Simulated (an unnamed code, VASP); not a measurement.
**Two plane-wave programs on Hf3TiO8**

```xyz
12
Lattice="3.5580 3.5580 0.0000 -3.5580 3.5580 0.0000 0.0000 0.0000 5.1719" Properties=species:S:1:pos:R:3 pbc="T T T"
Ti   -1.7790    1.7790    2.5859
Hf    1.7790    1.7790    2.5859
Hf    0.0000    0.0000    0.0000
Hf    0.0000    3.5580    0.0000
O     0.0000    1.7790    3.6059
O     0.0000    5.3370    3.6059
O    -1.7790    3.5580    4.1519
O     1.7790    3.5580    4.1519
O    -1.7790    3.5580    1.5660
O     1.7790    3.5580    1.5660
O     0.0000    1.7790    1.0199
O     0.0000    5.3370    1.0199
```

Alike in both runs: task single point; functional PBE; k mesh 4 × 4 × 4; occupations gaussian, width 0.1 eV; no spin polarisation.

|  | VASP | unnamed code |
| --- | --- | --- |
| version | VASP 6.6.1 | unnamed code |
| potentials or method | VASP PAW PBE potentials, release 64 (Ti_sv, Hf_pv, O) | scalar-relativistic, plane waves, PAW |
| plane-wave cutoff (eV) | 600 | 420 |
| valence electrons in the cell | 90 | 138 |

|  | VASP | unnamed code | unnamed code less VASP |
| --- | --- | --- | --- |
| gap on the k mesh at the Fermi level (eV) | 2.28 | 2.29 | +0.007 |
| least direct gap on the mesh (eV) | 2.47 | 2.47 | +0.004 |
| pressure (GPa) | -1.4 | 1.4 | +2.79 |
| traceless stress, the component that is largest in VASP (GPa) | 0.53 | 0.51 | -0.021 |
| rms of the force components (eV/Å) | 0.503 | 0.566 | +0.0622 |

Atom by atom the forces differ by 0.068 eV/Å (rms over components). VASP's potentials hold 90 valence electrons a cell and the unnamed code's 138, so a difference there can come from the potentials and not from the codes.

Neither program's run includes spin-orbit coupling.

Cost of the runs:

|  | VASP | unnamed code |
| --- | --- | --- |
| wall time | not given | 5 s |
| run on | 1 core | 8 threads |
| processor | virtual AMD Turin | Intel Xeon Platinum 8259CL (Skylake/Cascade Lake) |
| launch command | `mpirun -np 1 vasp_std > vasp.out` | `dft run input.yaml --threads 8 --pin off --max-ram 20480MiB --backend cpu --events-out ev --progress --plain --runs-dir out` |

Each time is that of a single run on a host shared with other jobs, which can slow it. A run may also have computed things that aren't shown. The unnamed code was a development build.
